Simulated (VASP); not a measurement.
A run of VASP 6.6.1 is set up as follows.

INCAR

```
SYSTEM = Be16H
PREC = Accurate
ENCUT = 520
EDIFF = 1E-6
ISMEAR = -1
SIGMA = 0.1
LREAL = Auto
LASPH = .TRUE.
NELM = 60
ALGO = Normal
ISIF = 2
LWAVE = .FALSE.
LCHARG = .FALSE.
GGA = PE
NBANDS = 30
```

Contents of KPOINTS:

```
Automatic mesh
0
G
  4 4 3
  0 0 0
```

Contents of POSCAR:

```
Be16H
1.0
   -2.2900000000     -3.9663960000      0.0000000000
    3.4350000000     -1.9831980000      0.0000000000
    0.0000000000      0.0000000000      7.1768600000
Be H
16 1
Direct
    0.6902086643      0.4972570135      0.0183785109
    0.4567409967      0.3444357737      0.2550279649
    0.7496466109      0.4970278716      0.4822303904
    0.4677833029      0.3849268599      0.7456603584
    0.4723871525      0.0042988586     -0.0024801933
    0.2327900642      0.8384248172      0.2285261242
    0.5105023194      0.0401602071      0.5058479614
    0.2291639273      0.8910583387      0.7547590450
    0.2192859468      0.5001644303      0.0079839930
   -0.0243055144      0.3285124809      0.2369420610
    0.2326547013      0.5188585927      0.4975852950
   -0.0339939337      0.3842951650      0.7451726800
   -0.0321289573      0.0123215976     -0.0106453240
    0.7283652825      0.8110208143      0.2480471961
   -0.0065193572      0.0198459016      0.4825090639
    0.7059912323      0.8844599482      0.7434170375
    0.4629465777      0.6637111100      0.3803891953
```

Potentials or basis: VASP PAW PBE potentials, release 64 (Be, H).

Run with:

```console
$ cat potpaw_PBE.64/Be/POTCAR potpaw_PBE.64/H/POTCAR > POTCAR
$ mpirun -np 1 vasp_std > vasp.out
```

**Question.** Estimate the largest force.

**Answer.** 1.707 eV/Å.

**Question.** Predict the band gap on the k mesh.

**Answer.** Zero (an odd number of electrons rules out a gap without spin polarisation).

**Question.** Estimate the pressure.

**Answer.** 2.2 GPa.

Forces in eV/Å, atoms in the order of the input:
```
Be  -0.255 -1.015 -1.349
Be  -0.864 -0.013 -0.383
Be   0.434 -0.088  1.050
Be  -0.370 -0.039  0.574
Be   0.203 -0.259  0.113
Be   0.575  0.347  0.875
Be   0.244  1.012 -0.457
Be  -0.345  0.620 -0.839
Be   0.272  0.115 -0.934
Be   0.190  0.178  0.344
Be   0.275  0.763  0.469
Be  -0.430  0.141  0.174
Be   0.034  0.164  0.148
Be   0.852 -1.129 -0.486
Be  -0.005  0.153  0.552
Be  -1.092 -0.535  0.382
H    0.281 -0.416 -0.235
```

Caveat: the k points lie up to 0.40 Å⁻¹ apart, too coarse for converged energies and pressures of a metal.

The PBE single point behind this (17 atoms in its input) took 2.4 min of wall time on one MPI rank of Intel Xeon 8481C. The host was shared with other jobs, which can slow a run.
